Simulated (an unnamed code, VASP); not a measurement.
**One calculation of CdSe, two programs**

```
Cd Se
1.0
     0.00000    2.98989    2.94384
     2.98989    0.00000    2.94384
     2.98989    2.98989    0.00000
Cd Se
1 1
Direct
  0.00000 0.00000 0.00000
  0.75000 0.75000 0.75000
```

Alike in both runs: task single point; functional PBE; k mesh 10 × 10 × 10; occupations gaussian, width 0.05 eV; no spin polarisation.

|  | VASP | unnamed code |
| --- | --- | --- |
| version | VASP 6.6.1 | unnamed code |
| potentials or method | VASP PAW PBE potentials, release 64 (Cd, Se) | scalar-relativistic, plane waves, PAW |
| plane-wave cutoff (eV) | 520 | 420 |
| valence electrons in the cell | 18 | 36 |

VASP gave:

| Property | Result |
| --- | --- |
| gap on the k mesh at the Fermi level (eV) | 0.71 |
| least direct gap on the mesh (eV) | 0.71 |
| pressure (GPa) | 7.7 |
| traceless stress, the component that is largest in VASP (GPa) | 0.09 |

**Question.** Which values does the unnamed code return?

**Answer.** gap on the k mesh at the Fermi level (eV): 0.71; least direct gap on the mesh (eV): 0.71; pressure (GPa): 7.3; traceless stress, the component that is largest in VASP (GPa): 0.10.

VASP's potentials hold 18 valence electrons a cell and the unnamed code's 36, so a difference there can come from the potentials and not from the codes.

Cost of the runs:

- unnamed code: 22 s of wall time on 1 thread (processor not recorded), started by `dft run input.yaml --threads 1 --pin off --max-ram 1331MiB --backend cpu --events-out ev --progress --plain --runs-dir out`.

Each time is that of a single run on a host shared with other jobs, which can slow it. A run may also have computed things that aren't shown. The unnamed code was a development build.
